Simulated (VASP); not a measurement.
# Rb2FeCl6F (Fm-3m) in VASP: settings compared

Rb2FeCl6F is run at these levels: PBE, RPBE; tasks: single point.

All numbers are computed with VASP 6.6.1; they aren't measurements. Logs are shortened: lines on timing, memory, paths and dates and some standing lists are left out, and cuts for length are marked.

## Step 1: The cell of the first run

It takes space group Fm-3m (No. 225, cubic). The conventional cell has a = 9.621 Å, b = 9.621 Å, c = 9.621 Å, α = 90.00°, β = 90.00°, γ = 90.00°. Fe (site symmetry m-3m) has 6 Cl at 2.08 Å within 2.7 Å. Cl (site symmetry 4mm) has 1 Fe at 2.08 Å and 1 F at 2.74 Å within 2.8 Å. Rb (site symmetry -43m) has 12 Cl at 3.42 Å and 4 Fe at 4.17 Å and 4 F at 4.17 Å within 4.5 Å. F (site symmetry m-3m) has 6 Cl at 2.74 Å within 3.6 Å.

## Step 2: Single point, PBE

INCAR reads:

```
PREC = Accurate ; ENCUT = 520
EDIFF = 1E-6 ; ISMEAR = -1
SIGMA = 0.0145 ; LREAL = False
LASPH = True ; NELM = 100
ALGO = Normal ; ISIF = 2
LWAVE = False ; LCHARG = False
GGA = PE ; NBANDS = 48
```

KPOINTS reads:

```
regular mesh
0
Gamma
  3 3 3
```

POSCAR reads:

```
Rb2FeCl6F
1.0
    0.0000000000      4.8105080000      4.8105080000
    4.8105080000      0.0000000000      4.8105080000
    4.8105080000      4.8105080000      0.0000000000
Fe Cl Rb F
1 6 2 1
Direct
    0.0000000000      0.0000000000      0.0000000000
    0.7843000000      0.2157000000      0.2157000000
    0.2157000000      0.7843000000      0.2157000000
    0.2157000000      0.7843000000      0.7843000000
    0.7843000000      0.2157000000      0.7843000000
    0.2157000000      0.2157000000      0.7843000000
    0.7843000000      0.7843000000      0.2157000000
    0.2500000000      0.2500000000      0.2500000000
    0.7500000000      0.7500000000      0.7500000000
    0.5000000000      0.5000000000      0.5000000000
```

Potentials or basis: VASP PAW PBE potentials, release 64 (Fe, Cl, Rb_sv, F).

On the command line:

```bash
> cat potpaw_PBE.64/Fe/POTCAR potpaw_PBE.64/Cl/POTCAR potpaw_PBE.64/Rb_sv/POTCAR potpaw_PBE.64/F/POTCAR > POTCAR
> mpirun -np 1 vasp_std > vasp.out
```

OUTCAR:

```text
PREC = Accurate
   ENCUT = 520
   EDIFF = 1E-6
   ISMEAR = -1
   LREAL = False
   LASPH = True
   NELM = 100
   ISIF = 2
   GGA = PE

 ion  position               nearest neighbor table
   1  0.000  0.000  0.000-   2 2.08   3 2.08   4 2.08   5 2.08   6 2.08   7 2.08   9 4.17   9 4.17
                             8 4.17   9 4.17   8 4.17   8 4.17   9 4.17   8 4.17
   2  0.784  0.216  0.216-   1 2.08   9 3.42   9 3.42   8 3.42   8 3.42
   3  0.216  0.784  0.216-   1 2.08   9 3.42   9 3.42   8 3.42   8 3.42
   4  0.216  0.784  0.784-   1 2.08   9 3.42   9 3.42   8 3.42   8 3.42
   5  0.784  0.216  0.784-   1 2.08   9 3.42   9 3.42   8 3.42   8 3.42
   6  0.216  0.216  0.784-   1 2.08   9 3.42   9 3.42   8 3.42   8 3.42
   7  0.784  0.784  0.216-   1 2.08   9 3.42   9 3.42   8 3.42   8 3.42
   8  0.250  0.250  0.250-   7 3.42   7 3.42   6 3.42   6 3.42   4 3.42   5 3.42   4 3.42   5 3.42
                             2 3.42   2 3.42   3 3.42   3 3.42   1 4.17   1 4.17   1 4.17   1 4.17
   9  0.750  0.750  0.750-   7 3.42   7 3.42   6 3.42   6 3.42   3 3.42   5 3.42   2 3.42   5 3.42
                             4 3.42   3 3.42   4 3.42   2 3.42   1 4.17   1 4.17   1 4.17   1 4.17
  10  0.500  0.500  0.500-

  LATTYP: Found a face centered cubic cell.
 ALAT       =     9.6210160000

  Lattice vectors:

 A1 = (   0.0000000000,   4.8105080000,   4.8105080000)
 A2 = (   4.8105080000,   0.0000000000,   4.8105080000)
 A3 = (   4.8105080000,   4.8105080000,   0.0000000000)

Analysis of symmetry for initial positions (statically):
=====================================================================
 Subroutine PRICEL returns:
 Original cell was already a primitive cell.

 Routine SETGRP: Setting up the symmetry group for a
 face centered cubic supercell.

 Subroutine GETGRP returns: Found 48 space group operations
 (whereof 48 operations were pure point group operations)
 out of a pool of 48 trial point group operations.

The static configuration has the point symmetry O_h .

Analysis of symmetry for dynamics (positions and initial velocities):
=====================================================================
 Subroutine PRICEL returns:
 Original cell was already a primitive cell.

 Routine SETGRP: Setting up the symmetry group for a
 face centered cubic supercell.

 Subroutine GETGRP returns: Found 48 space group operations
 (whereof 48 operations were pure point group operations)
 out of a pool of 48 trial point group operations.

The dynamic configuration has the point symmetry O_h .

 Subroutine INISYM returns: Found 48 space group operations
[... 101 lines left out ...]
   TEBEG  =    0.0;   TEEND  =   0.0 temperature during run
   PSTRESS=    0.0 pullay stress
   NELECT =      75.0000    total number of electrons
   NUPDOWN=      -1.0000    fix difference up-down
   EMIN   =  10.00;   EMAX   =-10.00  energy-range for DOS
   EFERMI =   0.00;   METHOD = LEGACY
   ISMEAR =    -1;   SIGMA  =   0.01  broadening in eV -4-tet -1-fermi 0-gaus
   EFERMI_NEDOS =   21; number of points for ismear=-14 and -15
   IALGO  =     38    algorithm
   IMIX   =      4    mixing-type and parameters
     AMIX     =   0.40;   BMIX     =  1.00
     AMIX_MAG =   1.60;   BMIX_MAG =  1.00
  volume/ion in A,a.u.               =      22.26       150.24
  Fermi-wavevector in a.u.,A,eV,Ry     =   1.139098  2.152583 17.654152  1.297544
  Thomas-Fermi vector in A             =   2.275802
   LORBIT       =      0    0 simple, 1 ext, 2 COOP (PROOUT), +10 PAW based schemes
   GGA     = PE    functional components
   LHFCALC =     F    Hartree Fock is set to
   AEXX    =    0.0000 exact exchange contribution
   IVDW    =     0    specifies the selected vdW correction
   LEPSILON=     F    determine dielectric tensor
   LRPA    =     F    only Hartree local field effects (RPA)
 non-spin polarized calculation
  energy-cutoff  :      520.00
  volume of cell :      222.64
 maximum number of plane-waves:      6014
 NGX is ok and might be reduce to    50
   NGX = 25   NGY = 25   NGZ = 25

 number of electron      74.9999993 magnetization

 Free energy of the ion-electron system (eV)
  ---------------------------------------------------
  ext. energy  EPLUGINS =         0.00000000
  ---------------------------------------------------
  free energy    TOTEN  =       -31.36469249 eV

  energy without entropy =      -31.34099250  energy(sigma->0) =      -31.35284249

 E-fermi :   0.7029     XC(G=0):  -8.9106

 val. band max:        0.6808973572   @ k =  -0.3333   0.3333   0.0000
 cond. band min:       0.7472035302   @ k =  -0.3333   0.3333   0.0000
 fundamental gap:      0.0663061730
 Fermi energy:         0.7028746990

 k-point     1 :       0.0000    0.0000    0.0000
  band No.  band energies     occupation
      1     -23.7959      2.00000
      2     -23.7841      2.00000
      3     -18.6831      2.00000
      4     -14.5314      2.00000
      5     -13.2312      2.00000
      6     -13.2312      2.00000
[... 193 lines left out ...]
     47       9.3366      0.00000
     48       9.3501      0.00000

------------------------ aborting loop because EDIFF is reached ----------------------------------------

  FORCE on cell =-STRESS in cart. coord.  units (eV):
  Direction    XX          YY          ZZ          XY          YZ          ZX
  --------------------------------------------------------------------------------------
  -------------------------------------------------------------------------------------
  Total       15.2976944     15.2976944     15.2976944      0.0000000      0.0000000     -0.0000000
  in kB      110.0864190    110.0864190    110.0864190      0.0000000      0.0000000     -0.0000000
  external PRESSURE =     110.0864190 kB  Pullay stress =       0.0000000 kB

 VOLUME and BASIS-vectors are now :
 -----------------------------------------------------------------------------
  energy-cutoff  :      520.00
  volume of cell :      222.64
      direct lattice vectors                 reciprocal lattice vectors
     0.000000000  4.810508000  4.810508000    -0.103939127  0.103939127  0.103939127
     4.810508000  0.000000000  4.810508000     0.103939127 -0.103939127  0.103939127
     4.810508000  4.810508000  0.000000000     0.103939127  0.103939127 -0.103939127

 POSITION                                       TOTAL-FORCE (eV/Angst)
 -----------------------------------------------------------------------------------
      0.00000      0.00000      0.00000        -0.000000     -0.000000     -0.000000
      2.07525      4.81051      4.81051         3.119405     -0.000000     -0.000000
      4.81051      2.07525      4.81051        -0.000000      3.119405     -0.000000
      7.54576      4.81051      4.81051        -3.119405     -0.000000     -0.000000
      4.81051      7.54576      4.81051        -0.000000     -3.119405     -0.000000
      4.81051      4.81051      2.07525        -0.000000     -0.000000      3.119405
      4.81051      4.81051      7.54576        -0.000000     -0.000000     -3.119405
      2.40525      2.40525      2.40525        -0.000000     -0.000000     -0.000000
      7.21576      7.21576      7.21576         0.000000     -0.000000      0.000000
      4.81051      4.81051      4.81051        -0.000000     -0.000000     -0.000000
 -----------------------------------------------------------------------------------
    total drift:                                0.000000     -0.000000     -0.000000

  FREE ENERGIE OF THE ION-ELECTRON SYSTEM (eV)
  ---------------------------------------------------
  free  energy   TOTEN  =       -31.3646924850 eV

  energy  without entropy=      -31.3409925006  energy(sigma->0) =      -31.35284249
```

Wall time 83 s (1 thread of Intel Xeon 6975P-C (Granite Rapids), shared host); peak memory 0.4 GiB.

Results:

```yaml
Free_energy: -31.3647 eV
Pressure: 11.0 GPa
Largest_force: 3.119 eV/Å
Band_gap_on_the_k_mesh: zero (an odd number of electrons rules out a gap without spin polarisation)
```

Forces in eV/Å, atoms in the order of the input:
```
Fe   0.000  0.000  0.000
Cl   3.119  0.000  0.000
Cl   0.000  3.119  0.000
Cl  -3.119  0.000  0.000
Cl   0.000 -3.119  0.000
Cl   0.000  0.000  3.119
Cl   0.000  0.000 -3.119
Rb   0.000  0.000  0.000
Rb   0.000  0.000  0.000
F    0.000  0.000  0.000
```

Caveat: the k points lie up to 0.38 Å⁻¹ apart, too coarse for converged energies and pressures of a metal; an odd number of electrons without spin polarisation forces a metal; a magnetic or distorted state may lie lower; the run has no spin polarisation; semilocal functionals often make such compounds metallic where correlation or magnetic order opens a gap, which also shifts bond lengths.

(Part 1 of 2 ends here.)
